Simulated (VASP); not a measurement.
Sc2SnSe5:

```
CELL_PARAMETERS angstrom
0.00000 4.70272 4.70272
4.70272 0.00000 4.70272
4.70272 4.70272 0.00000
ATOMIC_POSITIONS crystal
Sc 0.50000 0.50000 0.50000
Sc 0.00000 0.00000 0.00000
Sn 0.75000 0.75000 0.75000
Se 0.37894 0.37894 0.37894
Se 0.37894 0.37894 0.86319
Se 0.37894 0.86319 0.37894
Se 0.86319 0.37894 0.37894
Se 0.25000 0.25000 0.25000
```

The cell was generated, and may not be a known phase.

| Quantity | Value |
| --- | --- |
| Program | VASP 6.6.1 |
| Task | relaxation of cell and atoms |
| Functional | PBE |
| Potentials or basis | VASP PAW PBE potentials, release 64 (Sc_sv, Sn_d, Se) |
| Cutoff | 600 eV |
| k mesh | 2 × 2 × 2 |
| Occupations | gaussian, width 0.15 eV |
| Spin | no spin polarisation |

At the start: pressure 36.5 GPa; volume 26.00 Å³/atom.

Question: Where does the relaxation end?

Answer: Over 9 steps the energy falls by 1551.9 meV/atom and the volume is 45.53 Å³/atom (+75.1 %); space group F-43m (No. 216, to 0.1 Å) before and after.

Step by step:
```
step  energy change (eV)  largest force (eV/Å)  pressure (GPa)  volume (Å³)
   1              0.0000                5.4304           36.48       208.01
   2            -10.4489                2.5291           -1.81       441.99
   3            -11.5661                3.0172            2.74       340.79
   4            -11.5583                3.0331            1.28       360.56
   5            -11.5765                3.0380            1.65       354.97
   6            -12.2794                0.1442           -1.45       390.89
   7            -12.3027                0.5006           -1.13       384.69
   8            -12.4082                0.1024           -0.34       369.03
   9            -12.4150                0.0422           -0.05       364.26
```

Final structure:
```
CELL_PARAMETERS angstrom
0.00000 5.66839 5.66839
5.66839 0.00000 5.66839
5.66839 5.66839 0.00000
ATOMIC_POSITIONS crystal
Sc 0.50000 0.50000 0.50000
Sc 0.00000 0.00000 0.00000
Sn 0.75000 0.75000 0.75000
Se 0.37390 0.37390 0.37390
Se 0.37390 0.37390 0.87831
Se 0.37390 0.87831 0.37390
Se 0.87831 0.37390 0.37390
Se 0.25000 0.25000 0.25000
```

Caveat: the k points lie up to 0.48 Å⁻¹ apart in the final cell; the volume moved by over 15 % at a fixed basis, so the end points are rough; the relaxation stopped at a loose force limit of 0.08 eV/Å, so its end isn't a converged minimum.

The PBE cell relaxation behind this (8 atoms in its input) needed 18 min of wall time on one MPI rank of Intel Xeon Platinum 8375C (Ice Lake). Launch command: `mpirun -np 1 vasp_std > vasp.out`. The host was shared with other jobs, which can slow a run.
